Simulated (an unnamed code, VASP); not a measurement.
**MgSc2C2 in VASP and in the unnamed code**

Contents of INCAR:

```
  PREC = Accurate
  ENCUT = 600
  EDIFF = 1E-6
  ISMEAR = 0
  SIGMA = 0.1
  LREAL = False
  LASPH = True
  NELM = 80
  ALGO = Normal
  ISIF = 3
  LWAVE = False
  LCHARG = False
  GGA = PE
  IBRION = 2
  NSW = 90
  EDIFFG = -0.04
```

KPOINTS

```
regular mesh
0
Gamma
  6 6 6
```

POSCAR

```
MgSc2C2
1.0
   -1.8217354200      1.8217354200      6.0349470800
    1.8217354200     -1.8217354200      6.0349470800
    1.8217354200      1.8217354200     -6.0349470800
Mg Sc C
1 2 2
Direct
    0.0000000000      0.0000000000      0.0000000000
    0.7500000000      0.2500000000      0.5000000000
    0.2500000000      0.7500000000      0.5000000000
    0.6421955200      0.6421955200      0.0000000000
    0.3578044800      0.3578044800      0.0000000000
```

Input for the unnamed code:

```yaml
crystal:
  lattice:
    - [-1.82173542, 1.82173542, 6.03494708]
    - [1.82173542, -1.82173542, 6.03494708]
    - [1.82173542, 1.82173542, -6.03494708]
  atoms:
    - { symbol: Mg, position: [0.0, 0.0, 0.0] }
    - { symbol: Sc, position: [0.75, 0.25, 0.5] }
    - { symbol: Sc, position: [0.25, 0.75, 0.5] }
    - { symbol: C, position: [0.64219552, 0.64219552, 0.0] }
    - { symbol: C, position: [0.35780448, 0.35780448, 0.0] }
basis:
  ecutwfc: 420
kpoints:
  mp_grid: { grid: [6, 6, 6] }
hamiltonian:
  xc: pbe
scf:
  occupations: { method: gaussian, width: 0.1 }
  lower_state_search: "off"
output:
  forces: true
  stress: true
  eigenvalues: true
relax:
  adjacent_minimum: "off"
  f_tol: 0.04
  max_steps: 70
  cell: { stress_tol: 0.4 }
```

Change from the starting cell: species swapped into the BaZn2P2 type (I4/mmm, No. 139).

Alike in both runs: task relaxation of cell and atoms; functional PBE; k mesh 6 × 6 × 6; occupations gaussian, width 0.1 eV; no spin polarisation.

|  | VASP | unnamed code |
| --- | --- | --- |
| version | VASP 6.6.1 | unnamed code |
| potentials or method | VASP PAW PBE potentials, release 64 (Mg, Sc_sv, C) | scalar-relativistic, plane waves, PAW |
| plane-wave cutoff (eV) | 600 | 420 |
| valence electrons in the cell | 32 | 40 |

The unnamed code gave:

| Item | Value |
| --- | --- |
| gap on the k mesh at the Fermi level, each at its own relaxed structure (eV) | none |
| relaxed volume (Å³/atom) | 17.83 |
| relaxed length of the cell vector where the two differ most in proportion (Å) | 5.856 |

**Question.** Estimate VASP's values.

**Answer.** gap on the k mesh at the Fermi level, each at its own relaxed structure (eV): none; relaxed volume (Å³/atom): 17.81; relaxed length of the cell vector where the two differ most in proportion (Å): 5.805.

A gap of «none» marks a metal or a gap that the smearing closes. VASP's potentials hold 32 valence electrons a cell and the unnamed code's 40, so a difference there can come from the potentials and not from the codes.

The k mesh is coarse, so the values compare programs but aren't converged.

Cost of the runs:

|  | VASP | unnamed code |
| --- | --- | --- |
| wall time | not given | 73 s |
| run on | 1 core | 1 thread |
| processor | Intel Xeon 8259CL | Arm Neoverse N1 |
| launch command | `mpirun -np 1 vasp_std > vasp.out` | `dft run input.yaml --threads 1 --pin off --max-ram 2560MiB --backend cpu --events-out ev --progress --plain --runs-dir out` |

Each run was timed once on a host shared with other jobs, which can slow it. The unnamed code's time covers its whole relaxation, of 10 steps. The unnamed code was a development build. These times show the scale of the cost.
